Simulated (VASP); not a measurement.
# Ir (Fd-3m) in VASP: a series of runs

The runs below take Ir through single point, with PBEsol.

Program: VASP 6.6.1. These are calculated values, not measurements. Logs are shortened: lines on timing, memory, paths and dates and some standing lists are left out, and cuts for length are marked.

## 1. The cell of the first run

The structure is cubic, space group Fd-3m (No. 227). The conventional cell has a = 5.509 Å, b = 5.509 Å, c = 5.509 Å, α = 90.00°, β = 90.00°, γ = 90.00°. Ir (site symmetry -43m) has 4 Ir at 2.39 Å within 3.2 Å.

This isn't the form of Ir at room conditions, which is fcc.

## 2. Single point, PBEsol

Contents of INCAR:

```
PREC = Accurate
ENCUT = 500
EDIFF = 1E-6
ISMEAR = 0
SIGMA = 0.1
LREAL = F
LASPH = T
NELM = 120
ALGO = Normal
ISIF = 2
LWAVE = F
LCHARG = F
GGA = PS
NBANDS = 16
GGA_COMPAT = F
```

Contents of KPOINTS:

```
regular mesh
0
Gamma
  6 6 6
```

Contents of POSCAR:

```
Ir
1.0
    0.0000000000      2.7546891275      2.7546891275
    2.7546891275      0.0000000000      2.7546891275
    2.7546891275      2.7546891275      0.0000000000
Ir
2
Direct
    0.5000000000      0.5000000000      0.5000000000
    0.7500000000      0.7500000000      0.7500000000
```

Potentials or basis: VASP PAW PBE potentials, release 64 (Ir).

Launch:

```sh
cat potpaw_PBE.64/Ir/POTCAR > POTCAR
mpirun -np 1 vasp_std > vasp.out
```

OUTCAR:

```text
PREC = Accurate
   ENCUT = 500
   EDIFF = 1E-6
   ISMEAR = 0
   LREAL = F
   LASPH = T
   NELM = 120
   ISIF = 2
   GGA = PS

 ion  position               nearest neighbor table
   1  0.500  0.500  0.500-   2 2.39   2 2.39   2 2.39   2 2.39
   2  0.750  0.750  0.750-   1 2.39   1 2.39   1 2.39   1 2.39

  LATTYP: Found a face centered cubic cell.
 ALAT       =     5.5093782550

  Lattice vectors:

 A1 = (   0.0000000000,   2.7546891275,   2.7546891275)
 A2 = (   2.7546891275,   0.0000000000,   2.7546891275)
 A3 = (   2.7546891275,   2.7546891275,   0.0000000000)

Analysis of symmetry for initial positions (statically):
=====================================================================
 Subroutine PRICEL returns:
 Original cell was already a primitive cell.

 Routine SETGRP: Setting up the symmetry group for a
 face centered cubic supercell.

 Subroutine GETGRP returns: Found 48 space group operations
 (whereof 24 operations were pure point group operations)
 out of a pool of 48 trial point group operations.

The static configuration has the point symmetry T_d .
 The point group associated with its full space group is O_h .

Analysis of symmetry for dynamics (positions and initial velocities):
=====================================================================
 Subroutine PRICEL returns:
 Original cell was already a primitive cell.

 Routine SETGRP: Setting up the symmetry group for a
 face centered cubic supercell.

 Subroutine GETGRP returns: Found 48 space group operations
 (whereof 24 operations were pure point group operations)
 out of a pool of 48 trial point group operations.

The dynamic configuration has the point symmetry T_d .
 The point group associated with its full space group is O_h .

 Subroutine INISYM returns: Found 48 space group operations
 (whereof 24 operations are pure point group operations),
 and found     1 'primitive' translations

----------------------------------------------------------------------------------------

                                     Primitive cell

  volume of cell :      41.8069

  direct lattice vectors                    reciprocal lattice vectors
     0.000000000  2.754689127  2.754689127    -0.181508685  0.181508685  0.181508685
     2.754689127  0.000000000  2.754689127     0.181508685 -0.181508685  0.181508685
     2.754689127  2.754689127  0.000000000     0.181508685  0.181508685 -0.181508685

  length of vectors
     3.895718724  3.895718724  3.895718724     0.314382264  0.314382264  0.314382264

  position of ions in fractional coordinates (direct lattice)
     0.500000000  0.500000000  0.500000000
     0.750000000  0.750000000  0.750000000

  ion indices of the primitive-cell ions
   primitive index   ion index
                 1           1
                 2           2

----------------------------------------------------------------------------------------

 KPOINTS: regular mesh

Automatic generation of k-mesh.
 Grid dimensions read from file:
 generate k-points for:    6    6    6

 Generating k-lattice:

  Cartesian coordinates                     Fractional coordinates (reciprocal lattice)
    -0.030251447  0.030251447  0.030251447     0.166666667  0.000000000  0.000000000
     0.030251447 -0.030251447  0.030251447     0.000000000  0.166666667  0.000000000
     0.030251447  0.030251447 -0.030251447     0.000000000  0.000000000  0.166666667

  Length of vectors
     0.052397044  0.052397044  0.052397044

  Shift w.r.t. Gamma in fractional coordinates (k-lattice)
     0.000000000  0.000000000  0.000000000

 Subroutine IBZKPT returns following result:
 ===========================================

 Found     16 irreducible k-points:

 Following reciprocal coordinates:
            Coordinates               Weight
  0.000000  0.000000  0.000000      1.000000
  0.166667  0.000000  0.000000      8.000000
  0.333333  0.000000  0.000000      8.000000
  0.500000  0.000000  0.000000      4.000000
  0.166667  0.166667  0.000000      6.000000
  0.333333  0.166667  0.000000     24.000000
[... 8 lines left out ...]
 -0.333333  0.333333  0.166667     24.000000
 -0.333333  0.500000  0.166667     12.000000
   k-points           NKPTS =     16   k-points in BZ     NKDIM =     16   number of bands    NBANDS=     16
   number of dos      NEDOS =    301   number of ions     NIONS =      2
   total plane-waves  NPLWV =  21952
   dimension x,y,z NGX =    28 NGY =   28 NGZ =   28
   dimension x,y,z NGXF=    56 NGYF=   56 NGZF=   56
   ions per type =               2
   NGX,Y,Z   is equivalent  to a cutoff of  11.95, 11.95, 11.95 a.u.
   NGXF,Y,Z  is equivalent  to a cutoff of  23.90, 23.90, 23.90 a.u.
 SYSTEM =  unknown system
   PREC   = accura    normal or accurate (medium, high low for compatibility)
   ISTART =      0    job   : 0-new  1-cont  2-samecut
   ICHARG =      2    charge: 1-file 2-atom 10-const
   ISPIN  =      1    spin polarized calculation?
   LNONCOLLINEAR =      F non collinear calculations
   LSORBIT =      F    spin-orbit coupling
   LASPH  =      T    aspherical Exc in radial PAW
   ENCUT  =  500.0 eV  36.75 Ry    6.06 a.u.   7.10  7.10  7.10*2*pi/ulx,y,z
   NELM   =    120;   NELMIN=  2; NELMDL= -5     # of ELM steps
   EDIFF  = 0.1E-05   stopping-criterion for ELM
   LREAL  =      F    real-space projection
   EDIFFG = 0.1E-04   stopping-criterion for IOM
   NSW    =      0    number of steps for IOM
   IBRION =     -1    ionic relax: 0-MD 1-quasi-New 2-CG
   NFREE  =      0    steps in history (QN), initial steepest desc. (CG)
   ISIF   =      2    stress and relaxation
   ISYM   =      2    0-nonsym 1-usesym 2-fastsym
   POTIM  = 0.5000    time-step for ionic-motion
   TEBEG  =    0.0;   TEEND  =   0.0 temperature during run
   PSTRESS=    0.0 pullay stress
   NELECT =      18.0000    total number of electrons
   NUPDOWN=      -1.0000    fix difference up-down
   EMIN   =  10.00;   EMAX   =-10.00  energy-range for DOS
   EFERMI =   0.00;   METHOD = LEGACY
   ISMEAR =     0;   SIGMA  =   0.10  broadening in eV -4-tet -1-fermi 0-gaus
   EFERMI_NEDOS =   21; number of points for ismear=-14 and -15
   IALGO  =     38    algorithm
   IMIX   =      4    mixing-type and parameters
     AMIX     =   0.40;   BMIX     =  1.00
     AMIX_MAG =   1.60;   BMIX_MAG =  1.00
  volume/ion in A,a.u.               =      20.90       141.06
  Fermi-wavevector in a.u.,A,eV,Ry     =   1.236184  2.336049 20.791751  1.528151
  Thomas-Fermi vector in A             =   2.370803
   LORBIT       =      0    0 simple, 1 ext, 2 COOP (PROOUT), +10 PAW based schemes
   GGA     = PS    functional components
   LHFCALC =     F    Hartree Fock is set to
   AEXX    =    0.0000 exact exchange contribution
   IVDW    =     0    specifies the selected vdW correction
   LEPSILON=     F    determine dielectric tensor
   LRPA    =     F    only Hartree local field effects (RPA)
 non-spin polarized calculation
 Gauss-broadening in eV      SIGMA  =   0.10
  energy-cutoff  :      500.00
  volume of cell :       41.81
 maximum number of plane-waves:      1073
   NGX = 15   NGY = 15   NGZ = 15

 number of electron      18.0000000 magnetization

 Free energy of the ion-electron system (eV)
  ---------------------------------------------------
  ext. energy  EPLUGINS =         0.00000000
  ---------------------------------------------------
  free energy    TOTEN  =       -17.23931750 eV

  energy without entropy =      -17.22636836  energy(sigma->0) =      -17.23284293

 E-fermi :   5.3807     XC(G=0): -11.4916

 val. band max:        5.3655305600   @ k =  -0.3333   0.3333   0.0000
 cond. band min:       5.5910640022   @ k =  -0.1667   0.1667   0.0000
 fundamental gap:      0.2255334422
 Fermi energy:         5.3807020471

 k-point     1 :       0.0000    0.0000    0.0000
  band No.  band energies     occupation
      1      -2.8625      2.00000
      2       0.1587      2.00000
      3       0.1587      2.00000
      4       0.5894      2.00000
      5       0.5894      2.00000
      6       0.5894      2.00000
[... 8 lines left out ...]
     15      17.9282      0.00000
     16      17.9282      0.00000

 k-point     2 :       0.1667    0.0000    0.0000
  band No.  band energies     occupation
      1      -2.3825      2.00000
      2      -0.0418      2.00000
      3      -0.0418      2.00000
      4       0.5365      2.00000
      5       0.9418      2.00000
      6       0.9418      2.00000
[... 8 lines left out ...]
     15      16.7225      0.00000
     16      17.9269      0.00000

 k-point     3 :       0.3333    0.0000    0.0000
  band No.  band energies     occupation
      1      -1.2648      2.00000
      2       0.0148      2.00000
      3       0.0148      2.00000
      4       0.4194      2.00000
      5       0.9558      2.00000
      6       0.9558      2.00000
[... 8 lines left out ...]
     15      15.1503      0.00000
     16      18.9086      0.00000

 k-point     4 :       0.5000    0.0000    0.0000
  band No.  band energies     occupation
      1      -0.5941      2.00000
      2       0.2480      2.00000
      3       0.3604      2.00000
      4       0.3604      2.00000
      5       0.5355      2.00000
      6       0.5355      2.00000
[... 8 lines left out ...]
     15      15.0059      0.00000
     16      18.8763      0.00000

 k-point     5 :       0.1667    0.1667    0.0000
  band No.  band energies     occupation
      1      -2.2060      2.00000
      2      -0.4257      2.00000
      3       0.4905      2.00000
      4       0.5643      2.00000
      5       0.5643      2.00000
      6       1.3150      2.00000
[... 8 lines left out ...]
     15      15.7575      0.00000
     16      16.3344      0.00000

 k-point     6 :       0.3333    0.1667    0.0000
  band No.  band energies     occupation
      1      -1.2385      2.00000
      2      -0.5381      2.00000
      3       0.3838      2.00000
      4       0.4538      2.00000
      5       0.8282      2.00000
      6       1.5635      2.00000
[... 8 lines left out ...]
     15      15.3027      0.00000
     16      17.8547      0.00000

 k-point     7 :       0.5000    0.1667    0.0000
  band No.  band energies     occupation
      1      -0.4163      2.00000
      2      -0.3357      2.00000
      3       0.2181      2.00000
      4       0.2435      2.00000
      5       1.0516      2.00000
      6       1.1991      2.00000
[... 8 lines left out ...]
     15      15.3876      0.00000
     16      19.8500      0.00000

 k-point     8 :      -0.3333    0.1667    0.0000
  band No.  band energies     occupation
      1      -0.6591      2.00000
      2      -0.1818      2.00000
      3      -0.0504      2.00000
      4       0.5047      2.00000
      5       0.6731      2.00000
      6       1.5446      2.00000
[... 8 lines left out ...]
     15      15.6254      0.00000
     16      19.0308      0.00000

 k-point     9 :      -0.1667    0.1667    0.0000
  band No.  band energies     occupation
      1      -1.6624      2.00000
      2      -0.3266      2.00000
      3       0.2398      2.00000
      4       0.3488      2.00000
      5       0.7986      2.00000
      6       1.5113      2.00000
[... 8 lines left out ...]
     15      16.2789      0.00000
     16      17.8404      0.00000

 k-point    10 :       0.3333    0.3333    0.0000
  band No.  band energies     occupation
      1      -0.7650      2.00000
      2      -0.4455      2.00000
      3       0.4578      2.00000
      4       0.4578      2.00000
      5       0.8328      2.00000
      6       1.4402      2.00000
[... 8 lines left out ...]
     15      15.0296      0.00000
     16      16.1796      0.00000

 k-point    11 :       0.5000    0.3333    0.0000
  band No.  band energies     occupation
      1      -0.6762      2.00000
      2      -0.1087      2.00000
      3       0.3127      2.00000
      4       0.3175      2.00000
      5       1.3153      2.00000
      6       1.9618      2.00000
[... 8 lines left out ...]
     15      15.6283      0.00000
     16      17.4891      0.00000

 k-point    12 :      -0.3333    0.3333    0.0000
  band No.  band energies     occupation
      1      -0.6782      2.00000
      2       0.0027      2.00000
      3       0.1117      2.00000
      4       0.3076      2.00000
      5       1.1296      2.00000
      6       2.2818      2.00000
[... 8 lines left out ...]
     15      15.9126      0.00000
     16      20.5124      0.00000

 k-point    13 :       0.5000    0.5000    0.0000
  band No.  band energies     occupation
      1      -0.4180      2.00000
      2      -0.4180      2.00000
      3       0.3851      2.00000
      4       0.3851      2.00000
      5       1.6156      2.00000
      6       1.6156      2.00000
[... 8 lines left out ...]
     15      15.6292      0.00000
     16      15.6292      0.00000

 k-point    14 :       0.5000    0.3333    0.1667
  band No.  band energies     occupation
      1      -0.5556      2.00000
      2      -0.4195      2.00000
      3      -0.0209      2.00000
      4       0.5861      2.00000
      5       1.1010      2.00000
      6       1.9341      2.00000
[... 8 lines left out ...]
     15      16.6611      0.00000
     16      18.0600      0.00000

 k-point    15 :      -0.3333    0.3333    0.1667
  band No.  band energies     occupation
      1      -0.5655      2.00000
      2      -0.4015      2.00000
      3       0.2765      2.00000
      4       0.5014      2.00000
      5       1.4323      2.00000
      6       1.7104      2.00000
[... 8 lines left out ...]
     15      17.0898      0.00000
     16      19.6060      0.00000

 k-point    16 :      -0.3333    0.5000    0.1667
  band No.  band energies     occupation
      1      -0.5517      2.00000
      2      -0.5517      2.00000
      3       0.5149      2.00000
      4       0.5149      2.00000
      5       1.9050      2.00000
      6       1.9050      2.00000
[... 8 lines left out ...]
     15      17.5850      0.00000
     16      17.5850      0.00000

------------------------ aborting loop because EDIFF is reached ----------------------------------------

  FORCE on cell =-STRESS in cart. coord.  units (eV):
  Direction    XX          YY          ZZ          XY          YZ          ZX
  --------------------------------------------------------------------------------------
  -------------------------------------------------------------------------------------
  Total       -0.0809529     -0.0809529     -0.0809529      0.0000000      0.0000000     -0.0000000
  in kB       -3.1023822     -3.1023822     -3.1023822      0.0000000      0.0000000     -0.0000000
  external PRESSURE =      -3.1023822 kB  Pullay stress =       0.0000000 kB

 VOLUME and BASIS-vectors are now :
 -----------------------------------------------------------------------------
  energy-cutoff  :      500.00
  volume of cell :       41.81
      direct lattice vectors                 reciprocal lattice vectors
     0.000000000  2.754689127  2.754689127    -0.181508685  0.181508685  0.181508685
     2.754689127  0.000000000  2.754689127     0.181508685 -0.181508685  0.181508685
     2.754689127  2.754689127  0.000000000     0.181508685  0.181508685 -0.181508685

 POSITION                                       TOTAL-FORCE (eV/Angst)
 -----------------------------------------------------------------------------------
      2.75469      2.75469      2.75469         0.000000      0.000000      0.000000
      4.13203      4.13203      4.13203        -0.000000     -0.000000     -0.000000
 -----------------------------------------------------------------------------------
    total drift:                                0.000000      0.000000      0.000000

  FREE ENERGIE OF THE ION-ELECTRON SYSTEM (eV)
  ---------------------------------------------------
  free  energy   TOTEN  =       -17.2393174955 eV

  energy  without entropy=      -17.2263683630  energy(sigma->0) =      -17.23284293
```

Wall time 7.8 s (1 thread of Intel Xeon Platinum 8559C (Emerald Rapids), shared host); peak memory 0.15 GiB.

What came out:

| Item | Value |
| --- | --- |
| Free energy | -17.2393 eV |
| Pressure | -0.3 GPa |
| Band gap on the k mesh | zero (bands 9 and 10 overlap by 1.40 eV) |

Levels at points of the mesh, in eV from the Fermi level:
```
           k point  band 7  band 8  band 9  band 10  band 11  band 12
(0.00, 0.00, 0.00)   -1.79   -1.79   -1.79     0.90     0.90    10.90
(0.50, 0.00, 0.00)   -2.08   -0.99   -0.99     0.31     0.31     1.52
(0.50, 0.50, 0.00)   -2.52   -2.52    0.64     0.64     2.04     2.04
```

Caveat: the PAW data sets were made with another functional, which shifts forces and pressure a little; spin-orbit coupling is left out, which moves the levels of the heavy elements.

## 3. Single point, PBEsol

This run uses another cell than the first one, of 31.60 Å³/atom.

Contents of INCAR:

```
PREC = Accurate
ENCUT = 500
EDIFF = 1E-6
ISMEAR = 0
SIGMA = 0.1
LREAL = False
LASPH = True
NELM = 120
ALGO = Normal
ISIF = 2
LWAVE = False
LCHARG = False
GGA = PS
NBANDS = 16
GGA_COMPAT = False
```

Contents of KPOINTS:

```
Automatic mesh
0
Gamma
  6 6 6
```

Contents of POSCAR:

```
Ir
1.0
    0.0000000000      3.1616717743      3.1616717743
    3.1616717743      0.0000000000      3.1616717743
    3.1616717743      3.1616717743      0.0000000000
Ir
2
Direct
    0.5000000000      0.5000000000      0.5000000000
    0.7500000000      0.7500000000      0.7500000000
```

Potentials or basis: VASP PAW PBE potentials, release 64 (Ir).

Launch:

```sh
cat potpaw_PBE.64/Ir/POTCAR > POTCAR
mpirun -np 1 vasp_std > vasp.out
```

Run time: 11 s. Hardware: 1 thread of Intel Xeon Platinum 8559C (Emerald Rapids), shared host; peak memory 0.19 GiB.

Results (log left out):

* Free energy: -14.2205 eV
* Pressure: -29.4 GPa
* Band gap on the k mesh: zero (bands 9 and 10 overlap by 0.64 eV)

Levels at points of the mesh, in eV from the Fermi level:
```
           k point  band 7  band 8  band 9  band 10  band 11  band 12
(0.00, 0.00, 0.00)   -1.00   -1.00   -1.00     0.29     0.29     8.51
(0.50, 0.00, 0.00)   -0.65   -0.63   -0.63     0.05     0.05     0.83
(0.50, 0.50, 0.00)   -1.38   -1.38    0.23     0.23     1.26     1.26
```

Caveat: the cell stands under tension; the PAW data sets were made with another functional, which shifts forces and pressure a little; spin-orbit coupling is left out, which moves the levels of the heavy elements.
